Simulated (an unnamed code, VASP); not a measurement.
One calculation of HfB2, two programs

INCAR

```
SYSTEM = HfB2
PREC = Accurate ; ENCUT = 600
EDIFF = 1E-7 ; ISMEAR = 0
SIGMA = 0.1 ; LREAL = .FALSE.
LASPH = .TRUE. ; NELM = 100
ALGO = Normal ; ISIF = 3
LWAVE = .FALSE. ; LCHARG = .FALSE.
GGA = PE ; IBRION = 2
NSW = 100 ; EDIFFG = -0.01
```

KPOINTS

```
Automatic mesh
0
G
  6 6 6
  0 0 0
```

The input POSCAR:

```
HfB2
1.0
    0.0000000000      5.3031744442      5.3031744442
    5.3031744442      0.0000000000      5.3031744442
    5.3031744442      5.3031744442      0.0000000000
Hf B
2 4
Direct
    0.5000000000      0.5000000000      0.5000000000
    0.7500000000      0.7500000000      0.7500000000
    0.6250000000      0.6250000000      0.6250000000
    0.6250000000      0.6250000000      0.1250000000
    0.6250000000      0.1250000000      0.6250000000
    0.1250000000      0.6250000000      0.6250000000
```

Input for the unnamed code:

```yaml
crystal:
  lattice:
    - [0.0, 5.3031744442, 5.3031744442]
    - [5.3031744442, 0.0, 5.3031744442]
    - [5.3031744442, 5.3031744442, 0.0]
  atoms:
    - { symbol: Hf, position: [0.5, 0.5, 0.5] }
    - { symbol: Hf, position: [0.75, 0.75, 0.75] }
    - { symbol: B, position: [0.625, 0.625, 0.625] }
    - { symbol: B, position: [0.625, 0.625, 0.125] }
    - { symbol: B, position: [0.625, 0.125, 0.625] }
    - { symbol: B, position: [0.125, 0.625, 0.625] }
basis:
  ecutwfc: 420
kpoints:
  mp_grid: { grid: [6, 6, 6] }
hamiltonian:
  xc: pbe
scf:
  occupations: { method: gaussian, width: 0.1 }
output:
  forces: true
  stress: true
  eigenvalues: true
  write_density: true
  write_potential: true
  elf: true
  volumetric_format: npy
relax:
  adjacent_minimum: "off"
  f_tol: 0.01
  max_steps: 80
  cell: { stress_tol: 0.05 }
```

Alike in both runs: task relaxation of cell and atoms; functional PBE; k mesh 6 × 6 × 6; occupations gaussian, width 0.1 eV; no spin polarisation.

```csv
,VASP,unnamed code
version,VASP 6.6.1,unnamed code
potentials or method,"VASP PAW PBE potentials, release 64 (Hf_pv, B)","scalar-relativistic, plane waves, PAW"
plane-wave cutoff (eV),600,420
valence electrons in the cell,32,64
```

|  | VASP | unnamed code | unnamed code less VASP |
| --- | --- | --- | --- |
| gap on the k mesh at the Fermi level, each at its own relaxed structure (eV) | none | none | - |
| relaxed volume (Å³/atom) | 49.98 | 49.94 | -0.040 |
| relaxed length of the cell vector where the two differ most in proportion (Å) | 7.513 | 7.511 | -0.0020 |

A gap of «none» marks a metal or a gap that the smearing closes. VASP's potentials hold 32 valence electrons a cell and the unnamed code's 64, so a difference there can come from the potentials and not from the codes. The unnamed code's warnings: xc potential rough in thin density.

Neither program's run includes spin-orbit coupling.

Time and hardware:

|  | unnamed code | VASP |
| --- | --- | --- |
| wall time | 37 s | not given |
| run on | 1 thread | 1 core |
| processor | Arm Neoverse V2 | Intel Xeon 8259CL |
| launch command | `dft run input.yaml --threads 1 --pin off --max-ram 2048MiB --backend cpu --events-out ev --progress --plain --runs-dir out` | `mpirun -np 1 vasp_std > vasp.out` |

Each time is that of a single run on a host shared with other jobs, which can slow it. The unnamed code's time covers its whole relaxation, of 3 steps. The unnamed code was a development build. These times show the scale of the cost.
